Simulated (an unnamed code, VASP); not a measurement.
# TaN: VASP beside the unnamed code

```xyz
8
Lattice="3.0480 0.0000 0.0000 -3.0480 5.2793 0.0000 0.0000 0.0000 4.9180" Properties=species:S:1:pos:R:3 pbc="T T T"
Ta    0.0000    0.0000    0.0000
Ta    0.0000    0.0000    2.4590
Ta   -1.5240    2.6396    0.0000
Ta   -1.5240    2.6396    2.4590
N     0.0000    1.7598    1.2295
N     1.5240    0.8799    3.6885
N    -1.5240    4.3994    1.2295
N     0.0000    3.5195    3.6885
```

Alike in both runs: task single point; functional PBE; k mesh 7 × 7 × 4; occupations gaussian, width 0.05 eV; collinear spin; Hubbard terms Ta d U = 5.0 eV.

```csv
,VASP,unnamed code
version,VASP 6.6.1,unnamed code
potentials or method,"VASP PAW PBE potentials, release 64 (Ta_pv, N)","scalar-relativistic, plane waves, PAW"
plane-wave cutoff (eV),600,420
valence electrons in the cell,64,72
```

|  | VASP | unnamed code | unnamed code less VASP |
| --- | --- | --- | --- |
| gap on the k mesh at the Fermi level (eV) | none | none | - |
| rms of the force components (eV/Å) | 0.017 | 0.026 | +0.0090 |
| net moment per atom (μB) | 0.00 | 0.00 | 0.000 |
| size of the moment on the site where the two differ most (μB) | 0.00 | 0.25 | +0.245 |

Site moments also hang on the region over which each program counts them. The programs project onto different local orbitals, so the same U acts differently, and such runs can settle in different states. A gap of «none» marks a metal or a gap that the smearing closes. VASP's potentials hold 64 valence electrons a cell and the unnamed code's 72, so a difference there can come from the potentials and not from the codes. The unnamed code's warnings: filled band counts differ across k points, specified occupation not kept.

Neither program's run includes spin-orbit coupling.

Run times:

|  | VASP | unnamed code |
| --- | --- | --- |
| wall time | not given | 63 s |
| run on | 1 core | 4 threads |
| processor | AMD EPYC 9R45 (Zen 5) | Arm Neoverse N1 |
| launch command | `mpirun -np 1 vasp_std > vasp.out` | `dft run input.yaml --threads 4 --pin off --max-ram 6144MiB --backend cpu --events-out ev --progress --plain --runs-dir out` |

Each run was timed once on a host shared with other jobs, which can slow it. A run may also have computed things that aren't shown. The unnamed code was a development build.
